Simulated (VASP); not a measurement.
A run of VASP 6.6.1 is set up as follows.

The input INCAR:

```
PREC = Accurate
ENCUT = 600
EDIFF = 1E-6
ISMEAR = 0
SIGMA = 0.1
LREAL = False
LASPH = True
NELM = 120
ALGO = Normal
ISIF = 2
LWAVE = False
LCHARG = False
GGA = PE
NBANDS = 25
GGA_COMPAT = False
```

KPOINTS

```
regular mesh
0
Gamma
  14 14 8
```

Contents of POSCAR:

```
CuO
1.0
    2.1067687820     -2.1128758074      0.1652544798
    2.1067637259      2.1128794292      0.1652541751
   -0.4034492754     -0.0000032408      5.1502434132
Cu O
2 2
Direct
    0.0000000000      0.5000000000      0.0000000000
    0.5000000000      0.0000000000      0.5000000000
    0.4999789698      0.5000207190      0.2500000671
    0.5000210302      0.4999792810      0.7499999329
```

Potentials or basis: VASP PAW PBE potentials, release 64 (Cu, O).

Command:

```sh
$ cat potpaw_PBE.64/Cu/POTCAR potpaw_PBE.64/O/POTCAR > POTCAR
$ mpirun -np 1 vasp_std > vasp.out
```

Q: What does it give for the pressure?

A: -3.3 GPa.

Q: Predict the band gap on the k mesh.

A: Zero (bands 17 and 18 overlap by 1.19 eV).

Stress tensor (GPa, compression positive):
```
-3.40  0.00 -0.02
 0.00 -3.40  0.00
-0.02  0.00 -3.11
```

Caveat: the cell stands under tension; semilocal functionals often make such compounds metallic where correlation or magnetic order opens a gap, which also shifts bond lengths. With open d or f shells a metallic result of PBE can be an artefact of self-interaction; +U or a hybrid may open a gap.

Time and hardware: the PBE single point behind this (4 atoms in its input) needed 14 min (wall time) on one MPI rank of virtual AMD Turin. The host was shared, so the time is rough.
